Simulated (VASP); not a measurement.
Here is a VASP 6.6.1 calculation.

The input INCAR:

```
SYSTEM = K
ALGO = Normal
EDIFF = 1E-6
ENCUT = 500
GGA = PS
GGA_COMPAT = .FALSE.
ISIF = 2
ISMEAR = 0
LASPH = .TRUE.
LCHARG = .FALSE.
LREAL = .FALSE.
LWAVE = .FALSE.
NBANDS = 10
NELM = 120
PREC = Accurate
SIGMA = 0.05
```

The input KPOINTS:

```
k-points
0
G
  10 10 10
  0 0 0
```

File POSCAR:

```
K
1.0
    3.2316658160      0.0000000000      0.0000000000
    0.0000000000      3.2316658160      0.0000000000
    0.0000000000      0.0000000000      3.2316658160
K
1
Direct
    0.0000000000      0.0000000000      0.0000000000
```

Potentials or basis: VASP PAW PBE potentials, release 64 (K_sv).

Command:

```bash
$ cat potpaw_PBE.64/K_sv/POTCAR > POTCAR
$ mpirun -np 1 vasp_std > vasp.out
```

Problem. What does it give for the band gap on the k mesh?

Solution. Zero (an odd number of electrons rules out a gap without spin polarisation).

Problem. Predict the pressure.

Solution. 10.1 GPa.

Caveat: the cell stands under pressure; the PAW data sets were made with another functional, which shifts forces and pressure a little.

The PBEsol single point behind this needed 9.9 s of wall time on one MPI rank of Intel Xeon 8481C. The host was shared with other jobs.
